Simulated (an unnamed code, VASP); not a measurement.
# One calculation of Hg, two programs

Contents of INCAR:

```
  PREC = Accurate
  ENCUT = 520
  EDIFF = 1E-6
  ISMEAR = 0
  SIGMA = 0.15
  LREAL = F
  LASPH = T
  NELM = 100
  ALGO = Normal
  ISIF = 2
  LWAVE = F
  LCHARG = F
  GGA = PE
  IVDW = 12
  NBANDS = 32
```

The input KPOINTS:

```
regular mesh
0
Gamma
  18 18 6
```

The input POSCAR:

```
Hg
1.0
    3.3832244198      0.0000000000      0.0000000000
   -1.6916122099      2.9299582942      0.0000000000
    0.0000000000      0.0000000000     10.3039993053
Hg
4
Direct
    0.0000000000      0.0000000000      0.0000000000
    0.3333333333      0.6666666667      0.2500000000
    0.0000000000      0.0000000000      0.5000000000
    0.6666666667      0.3333333333      0.7500000000
```

Input for the unnamed code:

```yaml
crystal:
  lattice:
    - [3.3832244198, 0.0, 0.0]
    - [-1.6916122099, 2.9299582942, 0.0]
    - [0.0, 0.0, 10.3039993053]
  atoms:
    - { symbol: Hg, position: [0.0, 0.0, 0.0] }
    - { symbol: Hg, position: [0.3333333333, 0.6666666667, 0.25] }
    - { symbol: Hg, position: [0.0, 0.0, 0.5] }
    - { symbol: Hg, position: [0.6666666667, 0.3333333333, 0.75] }
basis:
  ecutwfc: 420
kpoints:
  mp_grid: { grid: [18, 18, 6] }
hamiltonian:
  xc: pbe
  dispersion: d3bj
scf:
  occupations: { method: gaussian, width: 0.15 }
output:
  forces: true
  stress: true
  eigenvalues: true
```

Alike in both runs: task single point; functional PBE; dispersion D3(BJ); k mesh 18 × 18 × 6; occupations gaussian, width 0.15 eV; no spin polarisation.

|  | VASP | unnamed code |
| --- | --- | --- |
| version | VASP 6.6.1 | unnamed code |
| potentials or method | VASP PAW PBE potentials, release 64 (Hg) | scalar-relativistic, plane waves, PAW |
| plane-wave cutoff (eV) | 520 | 420 |
| valence electrons in the cell | 48 | 80 |

```csv
,VASP,unnamed code,unnamed code less VASP
gap on the k mesh at the Fermi level (eV),none,none,-
pressure (GPa),0.2,-0.1,-0.21
"traceless stress, the component that is largest in VASP (GPa)",0.20,0.15,-0.048
```

A gap of «none» marks a metal or a gap that the smearing closes. VASP's potentials hold 48 valence electrons a cell and the unnamed code's 80, so a difference there can come from the potentials and not from the codes.

Spin-orbit coupling is off throughout.
